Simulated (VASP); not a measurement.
# Cr (Fmmm) in VASP: notebook, part 2 of 2

VASP 6.6.1.

**4. Single point, PBE (strain -0.0200 x Voigt [0, 0, 0, 1, 0, 0])**

The input, INCAR:

```
SYSTEM = Cr
ALGO     = Fast           ! electronic algorithm
EDIFF    = 1E-6           ! SCF threshold, eV
ENCUT    = 520            ! plane-wave cutoff, eV
GGA      = PE             ! functional
ISIF     = 2              ! what is computed and relaxed
ISMEAR   = 0              ! smearing method
LASPH    = .True.         ! aspherical terms in the spheres
LCHARG   = .False.        ! write CHGCAR
LREAL    = .False.        ! projectors in reciprocal space
LWAVE    = .False.        ! write WAVECAR
NBANDS   = 12             ! bands
NELM     = 80             ! most SCF steps
PREC     = Accurate       ! precision mode
SIGMA    = 0.15           ! smearing width, eV
```

The input, KPOINTS:

```
k-points
0
Gamma
  24 24 24
  0 0 0
```

The input, POSCAR:

```
Cr
1.0
   -1.4419500000      1.4275305000      1.4275305000
    1.4419500000     -1.4563695000      1.4563695000
    1.4419500000      1.4563695000     -1.4563695000
Cr
1
Direct
    0.0000000000      0.0000000000      0.0000000000
```

Potentials or basis: VASP PAW PBE potentials, release 64 (Cr_pv).

Command:

```sh
> cat potpaw_PBE.64/Cr_pv/POTCAR > POTCAR
> mpirun -np 1 vasp_std > vasp.out
```

OUTCAR:

```text
SYSTEM = Cr
   EDIFF = 1E-6
   ENCUT = 520
   GGA = PE
   ISIF = 2
   ISMEAR = 0
   LASPH = .True.
   LREAL = .False.
   NELM = 80
   PREC = Accurate

 ion  position               nearest neighbor table
   1  0.000  0.000  0.000-

  LATTYP: Found a face centered orthorhombic cell.
 ALAT       =     2.8839000000
 B/A-ratio  =     1.4000714267
 C/A-ratio  =     1.4283556980

  Lattice vectors:

 A1 = (   0.0000000000,  -0.0288390000,   2.8839000000)
 A2 = (   1.4419500000,  -1.4563695000,   1.4563695000)
 A3 = (   1.4419500000,   1.4275305000,   1.4275305000)

Analysis of symmetry for initial positions (statically):
=====================================================================
 Subroutine PRICEL returns:
 Original cell was already a primitive cell.

 Routine SETGRP: Setting up the symmetry group for a
 face centered orthorhombic supercell.

 Subroutine GETGRP returns: Found  8 space group operations
 (whereof  8 operations were pure point group operations)
 out of a pool of  8 trial point group operations.

The static configuration has the point symmetry D_2h.

[... 162 lines left out ...]
 cond. band min:      10.4577728421   @ k =   0.2083  -0.1250   0.0417
 fundamental gap:      0.0023695173
 Fermi energy:        10.4573532328

 k-point     1 :       0.0000    0.0000    0.0000
  band No.  band energies     occupation
      1     -32.3505      2.00000
      2     -32.3311      2.00000
      3     -32.3133      2.00000
      4       2.7278      2.00000
      5       9.4686      2.00000
      6       9.5720      2.00000
      7       9.6891      2.00000
      8      11.5369      0.00000
      9      11.5434      0.00000
     10      17.5291      0.00000
     11      32.1957      0.00000
     12      32.4627      0.00000
[... 331 lines left out ...]
 k-point    24 :       0.4167    0.0417    0.0000
  band No.  band energies     occupation
      1     -33.1232      2.00000
      2     -32.6040      2.00000
      3     -32.3553      2.00000
      4       6.2465      2.00000
      5       8.2106      2.00000
      6      10.8754      0.00008
      7      11.4855      0.00000
      8      11.9023      0.00000
      9      13.1672      0.00000
     10      17.5239      0.00000
     11      20.8361      0.00000
     12      27.2129      0.00000

 [... further k-points ...]
[... 5 lines left out ...]
  --------------------------------------------------------------------------------------
  -------------------------------------------------------------------------------------
  Total       -0.6937403     -0.6958000     -0.6958000     -0.0000000      0.1326663      0.0000000
  in kB      -92.6915880    -92.9667904    -92.9667904     -0.0000000     17.7257323      0.0000000
  external PRESSURE =     -92.8750563 kB  Pullay stress =       0.0000000 kB

 VOLUME and BASIS-vectors are now :
 -----------------------------------------------------------------------------
  energy-cutoff  :      520.00
  volume of cell :       11.99
      direct lattice vectors                 reciprocal lattice vectors
    -1.441950000  1.427530500  1.427530500     0.000000000  0.350255213  0.350255213
     1.441950000 -1.456369500  1.456369500     0.346752661  0.003467873  0.346787340
     1.441950000  1.456369500 -1.456369500     0.346752661  0.346787340  0.003467873

 POSITION                                       TOTAL-FORCE (eV/Angst)
 -----------------------------------------------------------------------------------
      0.00000      0.00000      0.00000         0.000000      0.000000      0.000000
 -----------------------------------------------------------------------------------
    total drift:                               -0.000000     -0.000000      0.000000

  FREE ENERGIE OF THE ION-ELECTRON SYSTEM (eV)
  ---------------------------------------------------
  free  energy   TOTEN  =        -9.5052585881 eV

  energy  without entropy=       -9.4977664068  energy(sigma->0) =       -9.50151250
```

OSZICAR:

```text
N       E                     dE             d eps       ncg     rms          rms(c)
DAV:   1     0.808268199471E+02    0.80827E+02   -0.71030E+03 47372   0.119E+03
DAV:   2    -0.999556004220E+01   -0.90822E+02   -0.87605E+02 47912   0.297E+02
DAV:   3    -0.112281069700E+02   -0.12325E+01   -0.12257E+01 52200   0.415E+01
DAV:   4    -0.112348307262E+02   -0.67238E-02   -0.67235E-02 50236   0.306E+00
DAV:   5    -0.112349149315E+02   -0.84205E-04   -0.84206E-04 51284   0.315E-01    0.124E+01
RMM:   6    -0.953044995289E+01    0.17045E+01   -0.44371E+00 50212   0.248E+01    0.210E+00
RMM:   7    -0.951506589013E+01    0.15384E-01   -0.77297E-02 52434   0.338E+00    0.112E+00
RMM:   8    -0.950621183362E+01    0.88541E-02   -0.11434E-02 54301   0.110E+00    0.274E-01
RMM:   9    -0.950524672948E+01    0.96510E-03   -0.27755E-03 53848   0.666E-01    0.419E-02
RMM:  10    -0.950526392948E+01   -0.17200E-04   -0.15799E-04 55197   0.188E-01    0.135E-02
RMM:  11    -0.950525792310E+01    0.60064E-05   -0.19395E-05 54884   0.651E-02    0.351E-03
RMM:  12    -0.950525858812E+01   -0.66502E-06   -0.30864E-06 40872   0.246E-02
   1 F= -.95052586E+01 E0= -.95015125E+01  d E =-.749218E-02
```

Wall time 2.2 min (1 thread of AMD EPYC 9R45 (Zen 5), shared host); peak memory 0.33 GiB.

What came out:

```yaml
Free_energy: -9.5053 eV
Pressure: -9.3 GPa
Band_gap_on_the_k_mesh: zero (bands 6 and 7 overlap by 3.00 eV)
```

Caveat: the cell differs from its parent crystal (strain -0.0200 x Voigt [0, 0, 0, 1, 0, 0]); the cell stands under tension; the run has no spin polarisation.

**5. Single point, PBE (strain +0.0100 x Voigt [0, 0, 0, 1, 0, 0])**

The input, INCAR:

```
SYSTEM = Cr
  ALGO = Fast
  EDIFF = 1E-6
  ENCUT = 520
  GGA = PE
  ISIF = 2
  ISMEAR = 0
  LASPH = .TRUE.
  LCHARG = .FALSE.
  LREAL = .FALSE.
  LWAVE = .FALSE.
  NBANDS = 12
  NELM = 100
  PREC = Accurate
  SIGMA = 0.15
```

The input, KPOINTS:

```
k-points
0
G
  24 24 24
  0 0 0
```

The input, POSCAR:

```
Cr
1.0
   -1.4419500000      1.4491597500      1.4491597500
    1.4419500000     -1.4347402500      1.4347402500
    1.4419500000      1.4347402500     -1.4347402500
Cr
1
Direct
    0.0000000000      0.0000000000      0.0000000000
```

Command:

```sh
> cat potpaw_PBE.64/Cr_pv/POTCAR > POTCAR
> mpirun -np 1 vasp_std > vasp.out
```

Run time: 2.5 min. Hardware: 1 thread of AMD EPYC 9R45 (Zen 5), shared host; peak memory 0.33 GiB.

The run converged. Its results:

| Item | Value |
| --- | --- |
| Free energy | -9.5062 eV |
| Pressure | -9.3 GPa |
| Band gap on the k mesh | zero (bands 6 and 7 overlap by 3.11 eV) |

Stress tensor (GPa, compression positive):
```
-9.33  0.00  0.00
 0.00 -9.34 -0.89
 0.00 -0.89 -9.34
```

Levels at points of the mesh, in eV from the Fermi level:
```csv
k point,band 2,band 3,band 4,band 5,band 6,band 7,band 8,band 9,band 10,band 11
"(0.00, 0.00, 0.00)",-42.79,-42.78,-7.73,-0.93,-0.88,-0.82,1.08,1.08,7.07,21.87
"(0.50, 0.00, 0.00)",-43.04,-42.79,-4.26,-2.36,0.93,1.10,1.43,2.64,7.06,9.37
"(0.00, 0.50, 0.00)",-43.05,-42.79,-4.26,-2.34,1.02,1.07,1.39,2.67,7.06,9.47
"(0.00, 0.50, 0.50)",-43.06,-42.80,-4.26,-2.32,1.04,1.11,1.36,2.70,7.06,9.57
"(0.50, 0.50, 0.50)",-43.35,-43.34,-4.10,-4.10,2.25,2.30,2.35,7.07,10.24,10.26
```

Caveat: the cell differs from its parent crystal (strain +0.0100 x Voigt [0, 0, 0, 1, 0, 0]); the cell stands under tension; the run has no spin polarisation. Spin polarisation is off, so any magnetic state and its effect on volume and gap are missing.

**6. Summary**

| cell | gap on the mesh (eV) | pressure (GPa) |
| --- | --- | --- |
| a = 2.464, b = 2.531, c = 2.531 Å, angles 110.5, 109.5, 109.5°, 1 atom | none | -9.1 |
| a = 2.523, b = 2.473, c = 2.473 Å, angles 108.7, 109.5, 109.5°, 1 atom | none | -9.2 |
| a = 2.481, b = 2.514, c = 2.514 Å, angles 110.0, 109.5, 109.5°, 1 atom | none | -9.3 |
| a = 2.506, b = 2.489, c = 2.489 Å, angles 109.2, 109.5, 109.5°, 1 atom | none | -9.3 |

Alike in all rows: task single point; level PBE; potentials or basis VASP PAW PBE potentials, release 64 (Cr_pv); no spin polarisation; k mesh 24 × 24 × 24; cutoff (eV) 520; smearing gaussian 0.15 eV.

Caveats: the cell stands under tension; the run has no spin polarisation.

Absolute energies hang on the potentials; compare differences alone.
